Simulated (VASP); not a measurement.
Here is a VASP 6.6.1 calculation.

Contents of INCAR:

```
PREC = Accurate ; ENCUT = 500
EDIFF = 1E-6 ; ISMEAR = 0
SIGMA = 0.01 ; LREAL = False
LASPH = True ; NELM = 120
ALGO = Normal ; ISIF = 2
LWAVE = False ; LCHARG = False
GGA = CA ; NBANDS = 17
GGA_COMPAT = False
```

Contents of KPOINTS:

```
Automatic mesh
0
Gamma
  10 10 10
```

The input POSCAR:

```
PbSe
1.0
    0.0000000000      3.0210732286      3.0210732286
    3.0210732286      0.0000000000      3.0210732286
    3.0210732286      3.0210732286      0.0000000000
Pb Se
1 1
Direct
    0.0000000000      0.0000000000      0.0000000000
    0.5000000000      0.5000000000      0.5000000000
```

Potentials or basis: VASP PAW LDA potentials, release 64 (Pb_d, Se).

Run with:

```sh
$ cat potpaw_LDA.64/Pb_d/POTCAR potpaw_LDA.64/Se/POTCAR > POTCAR
$ mpirun -np 1 vasp_std > vasp.out
```

(1) Estimate the band gap on the k mesh.

(2) What does it give for the pressure?

Answers

(1) 0.03 eV.

(2) 0.1 GPa.

Caveat: spin-orbit coupling is left out, which moves the levels of the heavy elements.

The LDA single point behind this (2 atoms in its input) needed 41 s of wall time on one MPI rank of Intel Xeon 8481C. The host was shared, so the time is rough.
